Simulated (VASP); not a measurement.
# MgO in VASP: further runs

MgO is run at these levels: PBE+D3(BJ); tasks: single point.

All numbers are computed with VASP 6.6.1; they aren't measurements. Logs are shortened: lines on timing, memory, paths and dates and some standing lists are left out, and cuts for length are marked.

## Step 1: The cell of the first run

The cell holds a slab with vacuum, 2 atoms: a = 3.130 Å, b = 3.130 Å, c = 28.000 Å, α = 90.00°, β = 90.00°, γ = 120.00°.

## Step 2: Single point, PBE+D3(BJ)

INCAR

```
SYSTEM = MgO
  PREC = Accurate
  ENCUT = 520
  EDIFF = 1E-6
  ISMEAR = 0
  SIGMA = 0.02
  LREAL = .False.
  LASPH = .True.
  NELM = 120
  ALGO = Normal
  ISIF = 2
  LWAVE = .False.
  LCHARG = .True.
  LDIPOL = .True.
  IDIPOL = 3
  DIPOL = 0.5 0.5 0.500
  GGA = PE
  IVDW = 12
  LELF = .True.
  LVHAR = .True.
  LVACPOTAV = .True.
  NBANDS = 11
  GGA_COMPAT = .False.
  NELMDL = -8
```

KPOINTS

```
regular mesh
0
Gamma
  9 9 1
  0 0 0
```

POSCAR

```
MgO
1.0
    3.1300000000      0.0000000000      0.0000000000
   -1.5650000000      2.7106595138      0.0000000000
    0.0000000000      0.0000000000     28.0000000000
Mg O
1 1
Direct
    0.3333333333      0.6666666667      0.5153035714
    0.6666666667      0.3333333333      0.4846964286
```

Potentials or basis: VASP PAW PBE potentials, release 64 (Mg, O).

The run is started by

```bash
> cat potpaw_PBE.64/Mg/POTCAR potpaw_PBE.64/O/POTCAR > POTCAR
> mpirun -np 1 vasp_std > vasp.out
```

OUTCAR:

```text
SYSTEM = MgO
   PREC = Accurate
   ENCUT = 520
   EDIFF = 1E-6
   ISMEAR = 0
   LREAL = .False.
   LASPH = .True.
   NELM = 120
   ISIF = 2
   GGA = PE
   IVDW = 12
   NELMDL = -8
 IVDW          = 12

 ion  position               nearest neighbor table
   1  0.333  0.667  0.515-   2 2.00   2 2.00   2 2.00
   2  0.667  0.333  0.485-   1 2.00   1 2.00   1 2.00

  LATTYP: Found a hexagonal cell.
 ALAT       =     3.1300000000
 C/A-ratio  =     8.9456869010

  Lattice vectors:

 A1 = (   3.1300000000,   0.0000000000,   0.0000000000)
 A2 = (  -1.5650000000,   2.7106595138,   0.0000000000)
 A3 = (   0.0000000000,   0.0000000000,  28.0000000000)

Analysis of symmetry for initial positions (statically):
=====================================================================
 Subroutine PRICEL returns:
 Original cell was already a primitive cell.

 Routine SETGRP: Setting up the symmetry group for a
 hexagonal supercell.

 Subroutine GETGRP returns: Found  6 space group operations
 (whereof  6 operations were pure point group operations)
 out of a pool of 24 trial point group operations.

The static configuration has the point symmetry C_3v.

Analysis of symmetry for dynamics (positions and initial velocities):
=====================================================================
 Subroutine PRICEL returns:
 Original cell was already a primitive cell.

 Routine SETGRP: Setting up the symmetry group for a
 hexagonal supercell.

 Subroutine GETGRP returns: Found  6 space group operations
 (whereof  6 operations were pure point group operations)
 out of a pool of 24 trial point group operations.

The dynamic configuration has the point symmetry C_3v.

 Subroutine INISYM returns: Found  6 space group operations
 (whereof  6 operations are pure point group operations),
 and found     1 'primitive' translations

----------------------------------------------------------------------------------------

                                     Primitive cell

  volume of cell :     237.5622

  direct lattice vectors                    reciprocal lattice vectors
     3.130000000  0.000000000  0.000000000     0.319488818  0.184456955  0.000000000
    -1.565000000  2.710659514  0.000000000     0.000000000  0.368913910  0.000000000
     0.000000000  0.000000000 28.000000000     0.000000000  0.000000000  0.035714286

  length of vectors
     3.130000000  3.130000000 28.000000000     0.368913910  0.368913910  0.035714286

  position of ions in fractional coordinates (direct lattice)
     0.333333333  0.666666667  0.515303571
     0.666666667  0.333333333  0.484696429

  ion indices of the primitive-cell ions
   primitive index   ion index
                 1           1
                 2           2

----------------------------------------------------------------------------------------

 KPOINTS: regular mesh

Automatic generation of k-mesh.
 Grid dimensions read from file:
 generate k-points for:    9    9    1

 Generating k-lattice:

  Cartesian coordinates                     Fractional coordinates (reciprocal lattice)
     0.035498758  0.020495217  0.000000000     0.111111111  0.000000000  0.000000000
     0.000000000  0.040990434  0.000000000     0.000000000  0.111111111  0.000000000
     0.000000000  0.000000000  0.035714286     0.000000000  0.000000000  1.000000000

  Length of vectors
     0.040990434  0.040990434  0.035714286

  Shift w.r.t. Gamma in fractional coordinates (k-lattice)
     0.000000000  0.000000000  0.000000000

 Subroutine IBZKPT returns following result:
 ===========================================

 Found     12 irreducible k-points:

 Following reciprocal coordinates:
            Coordinates               Weight
  0.000000  0.000000  0.000000      1.000000
  0.111111  0.000000  0.000000      6.000000
  0.222222  0.000000  0.000000      6.000000
  0.333333  0.000000  0.000000      6.000000
  0.444444  0.000000  0.000000      6.000000
  0.111111  0.111111  0.000000      6.000000
  0.222222  0.111111  0.000000     12.000000
  0.333333  0.111111  0.000000     12.000000
  0.444444  0.111111  0.000000      6.000000
  0.222222  0.222222  0.000000      6.000000
  0.333333  0.222222  0.000000     12.000000
  0.333333  0.333333  0.000000      2.000000
   k-points           NKPTS =     12   k-points in BZ     NKDIM =     12   number of bands    NBANDS=     11
   number of dos      NEDOS =    301   number of ions     NIONS =      2
   total plane-waves  NPLWV = 120960
   dimension x,y,z NGX =    24 NGY =   24 NGZ =  210
   dimension x,y,z NGXF=    48 NGYF=   48 NGZF=  420
   ions per type =               1   1
   NGX,Y,Z   is equivalent  to a cutoff of  12.75, 12.75, 12.47 a.u.
   NGXF,Y,Z  is equivalent  to a cutoff of  25.49, 25.49, 24.94 a.u.
 SYSTEM =  MgO
   PREC   = accura    normal or accurate (medium, high low for compatibility)
   ISTART =      0    job   : 0-new  1-cont  2-samecut
   ICHARG =      2    charge: 1-file 2-atom 10-const
   ISPIN  =      1    spin polarized calculation?
   LNONCOLLINEAR =      F non collinear calculations
   LSORBIT =      F    spin-orbit coupling
   LASPH  =      T    aspherical Exc in radial PAW
   ENCUT  =  520.0 eV  38.22 Ry    6.18 a.u.   5.82  5.82 52.06*2*pi/ulx,y,z
   NELM   =    120;   NELMIN=  2; NELMDL= -8     # of ELM steps
   EDIFF  = 0.1E-05   stopping-criterion for ELM
   LREAL  =      F    real-space projection
   EDIFFG = 0.1E-04   stopping-criterion for IOM
   NSW    =      0    number of steps for IOM
   IBRION =     -1    ionic relax: 0-MD 1-quasi-New 2-CG
   NFREE  =      0    steps in history (QN), initial steepest desc. (CG)
   ISIF   =      2    stress and relaxation
   ISYM   =      2    0-nonsym 1-usesym 2-fastsym
   POTIM  = 0.5000    time-step for ionic-motion
   TEBEG  =    0.0;   TEEND  =   0.0 temperature during run
   PSTRESS=    0.0 pullay stress
   NELECT =       8.0000    total number of electrons
   NUPDOWN=      -1.0000    fix difference up-down
   EMIN   =  10.00;   EMAX   =-10.00  energy-range for DOS
   EFERMI =   0.00;   METHOD = LEGACY
   ISMEAR =     0;   SIGMA  =   0.02  broadening in eV -4-tet -1-fermi 0-gaus
   EFERMI_NEDOS =   21; number of points for ismear=-14 and -15
   IALGO  =     38    algorithm
   IMIX   =      4    mixing-type and parameters
     AMIX     =   0.40;   BMIX     =  1.00
     AMIX_MAG =   1.60;   BMIX_MAG =  1.00
  volume/ion in A,a.u.               =     118.78       801.57
  Fermi-wavevector in a.u.,A,eV,Ry     =   0.528663  0.999029  3.802621  0.279485
  Thomas-Fermi vector in A             =   1.550399
   LORBIT       =      0    0 simple, 1 ext, 2 COOP (PROOUT), +10 PAW based schemes
   GGA     = PE    functional components
   LHFCALC =     F    Hartree Fock is set to
   AEXX    =    0.0000 exact exchange contribution
   IVDW    =    12    specifies the selected vdW correction
   LEPSILON=     F    determine dielectric tensor
   LRPA    =     F    only Hartree local field effects (RPA)
 non-spin polarized calculation
 Gauss-broadening in eV      SIGMA  =   0.02
  energy-cutoff  :      520.00
  volume of cell :      237.56
 maximum number of plane-waves:      6440
 NGX is ok and might be reduce to    24
   NGX = 11   NGY = 11   NGZ =105

 number of electron       7.9999999 magnetization

 dipolmoment           0.000000      0.000000     -0.277798 electrons x Angstroem

 Free energy of the ion-electron system (eV)
  ---------------------------------------------------
  ext. energy  EPLUGINS =         0.00000000
  ---------------------------------------------------
  free energy    TOTEN  =        -9.24670949 eV

  energy without entropy =       -9.24670949  energy(sigma->0) =       -9.24670949

 E-fermi :  -4.7421     XC(G=0):  -1.5541

 val. band max:       -4.8760815573   @ k =   0.0000   0.0000   0.0000
 cond. band min:      -4.5707061347   @ k =   0.0000   0.0000   0.0000
 fundamental gap:      0.3053754226
 Fermi energy:        -4.7420552132

 k-point     1 :       0.0000    0.0000    0.0000
  band No.  band energies     occupation
      1     -20.6793      2.00000
      2      -7.6845      2.00000
      3      -4.8761      2.00000
      4      -4.8761      2.00000
      5      -4.5707      0.00000
      6      -2.2852      0.00000
      7      -1.6871      0.00000
      8      -0.6670      0.00000
      9       0.6616      0.00000
     10       2.0763      0.00000
     11       3.1528      0.00000

 k-point     2 :       0.1111    0.0000    0.0000
  band No.  band energies     occupation
      1     -20.6244      2.00000
      2      -7.5316      2.00000
      3      -5.2602      2.00000
      4      -4.9263      2.00000
      5      -4.3603      0.00000
      6      -2.0310      0.00000
      7      -1.4320      0.00000
      8      -0.4067      0.00000
      9       0.9344      0.00000
     10       2.3776      0.00000
     11       3.4044      0.00000

 k-point     3 :       0.2222    0.0000    0.0000
  band No.  band energies     occupation
      1     -20.4819      2.00000
      2      -7.1526      2.00000
      3      -5.9338      2.00000
      4      -5.0500      2.00000
      5      -3.8947      0.00000
      6      -1.2877      0.00000
      7      -0.6820      0.00000
      8       0.3460      0.00000
      9       1.6991      0.00000
     10       3.1719      0.00000
     11       4.0934      0.00000
[... 99 lines left out ...]
 k-point    11 :       0.3333    0.2222    0.0000
  band No.  band energies     occupation
      1     -20.1517      2.00000
      2      -6.9956      2.00000
      3      -5.9893      2.00000
      4      -5.7402      2.00000
      5      -1.3342      0.00000
      6       0.5738      0.00000
      7       2.3185      0.00000
      8       2.6789      0.00000
      9       3.0943      0.00000
     10       4.0696      0.00000
     11       4.6327      0.00000

 k-point    12 :       0.3333    0.3333    0.0000
  band No.  band energies     occupation
      1     -20.1218      2.00000
      2      -6.6805      2.00000
      3      -6.4723      2.00000
      4      -5.6643      2.00000
      5      -0.0719      0.00000
      6       0.1558      0.00000
      7       1.1515      0.00000
      8       4.1938      0.00000
      9       4.4345      0.00000
     10       4.4825      0.00000
     11       4.9656      0.00000

------------------------ aborting loop because EDIFF is reached ----------------------------------------

 Edisp (eV)   -0.17547

 E8    (eV) :    -0.0728

  FORCE on cell =-STRESS in cart. coord.  units (eV):
  Direction    XX          YY          ZZ          XY          YZ          ZX
  --------------------------------------------------------------------------------------
  -------------------------------------------------------------------------------------
  Total       0.72429     0.72429    -3.21464     0.00000     0.00000    -0.00000
  in kB       4.88482     4.88482   -21.68028     0.00000     0.00000    -0.00000
  external pressure =       -3.97 kB  Pullay stress =        0.00 kB

 VOLUME and BASIS-vectors are now :
 -----------------------------------------------------------------------------
  energy-cutoff  :      520.00
  volume of cell :      237.56
      direct lattice vectors                 reciprocal lattice vectors
     3.130000000  0.000000000  0.000000000     0.319488818  0.184456955  0.000000000
    -1.565000000  2.710659514  0.000000000     0.000000000  0.368913910  0.000000000
     0.000000000  0.000000000 28.000000000     0.000000000  0.000000000  0.035714286

 POSITION                                       TOTAL-FORCE (eV/Angst)
 -----------------------------------------------------------------------------------
     -0.00000      1.80711     14.42850         0.000000     -0.000000     -3.760730
      1.56500      0.90355     13.57150        -0.000000      0.000000      3.760730
 -----------------------------------------------------------------------------------
    total drift:                               -0.000000      0.000000     -0.000493

  FREE ENERGIE OF THE ION-ELECTRON SYSTEM (eV)
  ---------------------------------------------------
  free  energy   TOTEN  =        -9.4221762157 eV

  energy  without entropy=       -9.4221762157  energy(sigma->0) =       -9.42217622

 vacuum level on the upper side and lower side of the slab        -2.228         3.697
```

Wall time 74 s (1 thread of Intel Xeon 8481C, shared host); peak memory 0.34 GiB.

What came out:

| Quantity | Value |
| --- | --- |
| Free energy | -9.4222 eV |
| Largest force | 3.761 eV/Å |
| Band gap on the k mesh | 0.31 eV |
| Dispersion energy per atom | -0.088 eV |

Forces on the atoms (eV/Å):
```
Mg   0.000  0.000 -3.761
O    0.000  0.000  3.761
```

Caveat: semilocal functionals underestimate gaps, and a narrow one can read as zero.

(Continued in part 2 of 2.)
